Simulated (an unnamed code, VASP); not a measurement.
**Si: VASP beside the unnamed code**

POSCAR

```
Si
1.0
   -3.3254442900      3.3254442900      1.9223856600
    3.3254442900     -3.3254442900      1.9223856600
    3.3254442900      3.3254442900     -1.9223856600
Si
4
Direct
    0.1788010600      0.1788010600      0.3576021200
    0.8211989400      0.8211989400      0.6423978800
    0.1788010600      0.8211989400      0.0000000000
    0.8211989400      0.1788010600      0.0000000000
```

The input INCAR.step1:

```
PREC = Accurate ; ENCUT = 520
ISMEAR = 0 ; SIGMA = 0.03
LREAL = F ; LASPH = T
NELM = 60 ; NBANDS = 16
GGA = PE ; ALGO = Normal
EDIFF = 1E-4 ; LWAVE = T
LCHARG = F
```

Contents of INCAR.step2:

```
PREC = Accurate ; ENCUT = 520
EDIFF = 1E-6 ; ISMEAR = 0
SIGMA = 0.03 ; LREAL = F
LASPH = T ; NELM = 60
ALGO = Normal ; ISIF = 2
LWAVE = F ; LCHARG = F
METAGGA = R2SCAN ; LMIXTAU = T
NBANDS = 16 ; ISTART = 1
```

Contents of KPOINTS:

```
regular mesh
0
Gamma
  12 12 12
```

Input for the unnamed code:

```yaml
crystal:
  lattice:
    - [-3.32544429, 3.32544429, 1.92238566]
    - [3.32544429, -3.32544429, 1.92238566]
    - [3.32544429, 3.32544429, -1.92238566]
  atoms:
    - { symbol: Si, position: [0.17880106, 0.17880106, 0.35760212] }
    - { symbol: Si, position: [0.82119894, 0.82119894, 0.64239788] }
    - { symbol: Si, position: [0.17880106, 0.82119894, 0.0] }
    - { symbol: Si, position: [0.82119894, 0.17880106, 0.0] }
basis:
  ecutwfc: 500
kpoints:
  mp_grid: { grid: [12, 12, 12] }
hamiltonian:
  xc: r2scan
scf:
  occupations: { method: gaussian, width: 0.03 }
output:
  forces: true
  stress: true
  eigenvalues: true
  write_density: true
  write_potential: true
  elf: true
  volumetric_format: npy
```

Alike in both runs: task single point; functional r2SCAN; k mesh 12 × 12 × 12; occupations gaussian, width 0.03 eV; no spin polarisation.

|  | VASP | unnamed code |
| --- | --- | --- |
| version | VASP 6.6.1 | unnamed code |
| potentials or method | VASP PAW PBE potentials, release 64 (Si) | scalar-relativistic, plane waves, PAW |
| plane-wave cutoff (eV) | 520 | 500 |
| valence electrons in the cell | 16 | 16 |

```csv
,VASP,unnamed code,unnamed code less VASP
gap on the k mesh at the Fermi level (eV),0.41,0.40,-0.015
least direct gap on the mesh (eV),0.59,0.57,-0.012
pressure (GPa),-0.1,0.1,+0.22
"traceless stress, the component that is largest in VASP (GPa)",-0.08,-0.04,+0.035
```

VASP's potentials were made for PBE, not for r2SCAN. The functional is the same, so the differences come from potentials, cutoffs and numerics.

How long it took:

|  | VASP | unnamed code |
| --- | --- | --- |
| wall time | not given | 34 s |
| run on | 1 core | 1 thread |
| processor | Intel Xeon 6975P-C (Granite Rapids) | Arm Neoverse V1 |
| launch command | `mpirun -np 1 vasp_std > vasp.out` | `dft run input.yaml --threads 1 --pin off --max-ram 2560MiB --backend cpu --events-out ev --progress --plain --runs-dir out` |

Each run was timed once on a shared host, so it is rough. A time includes anything else that the run computed. The unnamed code was a development build.
